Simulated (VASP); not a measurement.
CdTe, 6 atoms in the cell. It takes space group P3m1 (No. 156, trigonal). Conventional cell: a = 4.679 Å, b = 4.679 Å, c = 11.162 Å, α = 90.00°, β = 90.00°, γ = 120.00°. Cd (site symmetry 3m) has 4 Te at 2.57 to 2.87 Å within 3.4 Å. Cd (site symmetry 3m) has 4 Te at 2.87 Å within 3.8 Å. Cd (site symmetry 3m) has 4 Te at 2.87 Å within 3.8 Å. Te (site symmetry 3m) has 4 Cd at 2.57 to 2.87 Å within 3.4 Å. Within 3.8 Å of Te (site symmetry 3m) lie 4 Cd at 2.87 Å. Within 3.8 Å of Te (site symmetry 3m) lie 4 Cd at 2.87 Å. 

| Property | Result |
| --- | --- |
| Program | VASP 6.6.1 |
| Task | single point |
| Functional | PBE |
| Potentials or basis | VASP PAW PBE potentials, release 64 (Cd, Te) |
| Cutoff | 500 eV |
| k mesh | 8 × 8 × 3 |
| Occupations | gaussian, width 0.05 eV |
| Spin | no spin polarisation |
| Dipole correction | no |
| Further INCAR settings | ALGO = Normal; EDIFF = 1e-06; NBANDS = 36 |

Potentials or basis: VASP PAW PBE potentials, release 64 (Cd, Te).

The run is started by

```console
$ cat potpaw_PBE.64/Cd/POTCAR potpaw_PBE.64/Te/POTCAR > POTCAR
$ mpirun -np 1 vasp_std > vasp.out
```

Hardware: 1 thread of Intel Xeon 6975P-C, with other jobs on the host.

**Question.** How long does it take, and how much memory?

**Answer.** Wall time 4.2 min on 1 thread of Intel Xeon 6975P-C, on a shared host, peak memory 0.4 GiB. Counts: scf iterations 15, k points 25.
